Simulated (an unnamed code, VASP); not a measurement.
# TiO2 in VASP and in the unnamed code

Contents of POSCAR:

```
TiO2
1.0
    2.7112274408     -2.6712510909     -0.0201684190
    2.7112274408      2.6712510909     -0.0201684190
   -2.6748714936      0.0000000000      4.8120473783
Ti O
2 4
Direct
    0.1249747467      0.8750252533      0.2500000000
    0.8750252533      0.1249747467      0.7500000000
    0.3322819419      0.0822483592      0.6645446501
    0.6677180581      0.9177516408      0.3354553499
    0.9177516408      0.6677180581      0.8354553499
    0.0822483592      0.3322819419      0.1645446501
```

INCAR.step1

```
PREC = Accurate
ENCUT = 520
ISMEAR = 0
SIGMA = 0.05
LREAL = False
LASPH = True
NELM = 80
NBANDS = 33
GGA = PE
ALGO = Normal
EDIFF = 1E-4
LWAVE = True
LCHARG = False
```

The input INCAR.step2:

```
PREC = Accurate
ENCUT = 520
EDIFF = 1E-6
ISMEAR = 0
SIGMA = 0.05
LREAL = False
LASPH = True
NELM = 80
ALGO = Normal
ISIF = 2
LWAVE = False
LCHARG = True
METAGGA = R2SCAN
LMIXTAU = True
LELF = True
LVHAR = True
NBANDS = 33
ISTART = 1
```

Contents of KPOINTS:

```
Automatic mesh
0
Gamma
  6 6 6
```

Input for the unnamed code:

```yaml
crystal:
  lattice:
    - [2.7112274408, -2.6712510909, -0.020168419]
    - [2.7112274408, 2.6712510909, -0.020168419]
    - [-2.6748714936, 0.0, 4.8120473783]
  atoms:
    - { symbol: Ti, position: [0.1249747467, 0.8750252533, 0.25] }
    - { symbol: Ti, position: [0.8750252533, 0.1249747467, 0.75] }
    - { symbol: O, position: [0.3322819419, 0.0822483592, 0.6645446501] }
    - { symbol: O, position: [0.6677180581, 0.9177516408, 0.3354553499] }
    - { symbol: O, position: [0.9177516408, 0.6677180581, 0.8354553499] }
    - { symbol: O, position: [0.0822483592, 0.3322819419, 0.1645446501] }
basis:
  ecutwfc: 500
kpoints:
  mp_grid: { grid: [6, 6, 6] }
hamiltonian:
  xc: r2scan
scf:
  occupations: { method: gaussian, width: 0.05 }
output:
  forces: true
  stress: true
  eigenvalues: true
```

Change from the starting cell: strain +0.0150 x Voigt [1, 0, 0, 0, 0, 0], atoms carried along.

Alike in both runs: task single point; functional r2SCAN; k mesh 6 × 6 × 6; occupations gaussian, width 0.05 eV; no spin polarisation.

|  | VASP | unnamed code |
| --- | --- | --- |
| version | VASP 6.6.1 | unnamed code |
| potentials or method | VASP PAW PBE potentials, release 64 (Ti_sv, O) | scalar-relativistic, plane waves, PAW |
| plane-wave cutoff (eV) | 520 | 500 |
| valence electrons in the cell | 48 | 48 |

The unnamed code gave:

| Property | Result |
| --- | --- |
| gap on the k mesh at the Fermi level (eV) | 2.53 |
| least direct gap on the mesh (eV) | 2.81 |
| pressure (GPa) | -3.2 |
| traceless stress, the component that is largest in VASP (GPa) | -1.49 |
| rms of the force components (eV/Å) | 0.001 |

Task: Estimate VASP's values.

Result: gap on the k mesh at the Fermi level (eV): 2.55; least direct gap on the mesh (eV): 2.84; pressure (GPa): -2.0; traceless stress, the component that is largest in VASP (GPa): -1.44; rms of the force components (eV/Å): 0.013.

VASP's potentials were made for PBE, not for r2SCAN. Atom by atom the forces differ by 0.014 eV/Å (rms over components).

Run times:

|  | VASP | unnamed code |
| --- | --- | --- |
| wall time | not given | 39 s |
| run on | 1 core | 1 thread |
| processor | Intel Xeon 6975P-C (Granite Rapids) | Intel Xeon at 2.5 GHz (Skylake/Cascade Lake) |
| launch command | `mpirun -np 1 vasp_std > vasp.out` | `dft run input.yaml --threads 1 --pin off --max-ram 2560MiB --backend cpu --events-out ev --progress --plain --runs-dir out` |

Each time is that of a single run on a host shared with other jobs, which can slow it. A run may also have computed things that aren't shown. The unnamed code was a development build. These times show the scale of the cost.
